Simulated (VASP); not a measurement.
Crystal: S.

```
S
1.0
     5.38300    3.10788    1.40833
    -5.38300    3.10788    1.40833
     0.00000   -6.21575    1.40833
S
6
Direct
  0.58450 0.35100 0.24650
  0.24650 0.58450 0.35100
  0.35100 0.24650 0.58450
  0.41550 0.64900 0.75350
  0.75350 0.41550 0.64900
  0.64900 0.75350 0.41550
```

- Program: VASP 6.6.1
- Task: relaxation of cell and atoms
- Functional: PBEsol
- Potentials or basis: VASP PAW PBE potentials, release 64 (S)
- Cutoff: 600 eV
- k mesh: 6 × 6 × 6
- Occupations: gaussian, width 0.02 eV
- Spin: no spin polarisation

At the start: pressure -0.3 GPa; volume 23.56 Å³/atom.

Q: How do energy, volume and symmetry change on relaxing?

A: Over 27 steps the energy falls by 3.6 meV/atom and the volume is 22.90 Å³/atom (-2.8 %); space group R-3 (No. 148, to 0.1 Å) before and after.

The path:
| step | energy change (eV) | largest force (eV/Å) | pressure (GPa) | volume (Å³) |
| --- | --- | --- | --- | --- |
| 1 | 0.0000 | 0.0572 | -0.32 | 141.37 |
| 2 | -0.0018 | 0.1237 | 0.16 | 140.41 |
| 3 | -0.0018 | 0.1235 | 0.16 | 140.41 |
| 4 | -0.0033 | 0.1192 | 0.15 | 140.16 |
| 5 | -0.0073 | 0.1067 | 0.14 | 139.41 |
| 6 | -0.0137 | 0.0846 | 0.15 | 137.90 |
| 7 | -0.0189 | 0.0646 | 0.25 | 134.89 |
| 8 | -0.0174 | 0.1442 | -0.56 | 135.92 |
| 9 | -0.0196 | 0.0237 | -0.03 | 135.26 |
| 10 | -0.0201 | 0.0136 | 0.04 | 135.35 |
| 11 | -0.0201 | 0.0188 | 0.05 | 135.38 |
| 12 | -0.0204 | 0.0152 | 0.06 | 135.62 |
| 13 | -0.0209 | 0.0099 | 0.06 | 136.36 |
| 14 | -0.0213 | 0.0317 | 0.07 | 137.83 |
| 15 | -0.0214 | 0.0056 | -0.05 | 138.18 |
| 16 | -0.0214 | 0.0088 | -0.03 | 138.13 |
| 17 | -0.0214 | 0.0100 | -0.03 | 138.12 |
| 18 | -0.0214 | 0.0091 | -0.02 | 138.13 |
| 19 | -0.0214 | 0.0080 | -0.02 | 138.09 |
| 20 | -0.0215 | 0.0087 | -0.01 | 137.99 |
| 21 | -0.0214 | 0.0211 | 0.01 | 137.79 |
| 22 | -0.0215 | 0.0117 | -0.01 | 137.94 |
| 23 | -0.0215 | 0.0102 | -0.01 | 137.88 |
| 24 | -0.0216 | 0.0091 | -0.02 | 137.72 |
| 25 | -0.0216 | 0.0162 | -0.05 | 137.40 |
| 26 | -0.0216 | 0.0127 | -0.03 | 137.50 |
| 27 | -0.0216 | 0.0021 | 0.02 | 137.39 |

Final structure:
```yaml
crystal:
  lattice:
    - [5.22308, 3.01555, 1.45377]
    - [-5.22308, 3.01555, 1.45377]
    - [0.00000, -6.03110, 1.45377]
  atoms:
    - { symbol: S, position: [0.59351, 0.35387, 0.24437] }
    - { symbol: S, position: [0.24437, 0.59351, 0.35387] }
    - { symbol: S, position: [0.35387, 0.24437, 0.59351] }
    - { symbol: S, position: [0.40649, 0.64613, 0.75563] }
    - { symbol: S, position: [0.75563, 0.40649, 0.64613] }
    - { symbol: S, position: [0.64613, 0.75563, 0.40649] }
```

Caveat: this functional lacks dispersion, which holds the molecules together, so the pressure and a relaxed volume are unreliable; the PAW data sets were made with another functional, which shifts forces and pressure a little.

The PBEsol cell relaxation behind this (6 atoms in its input) needed 33 min of wall time on one MPI rank of Intel Xeon Platinum 8559C (Emerald Rapids). Command: `mpirun -np 1 vasp_std > vasp.out`. The host was shared with other jobs.
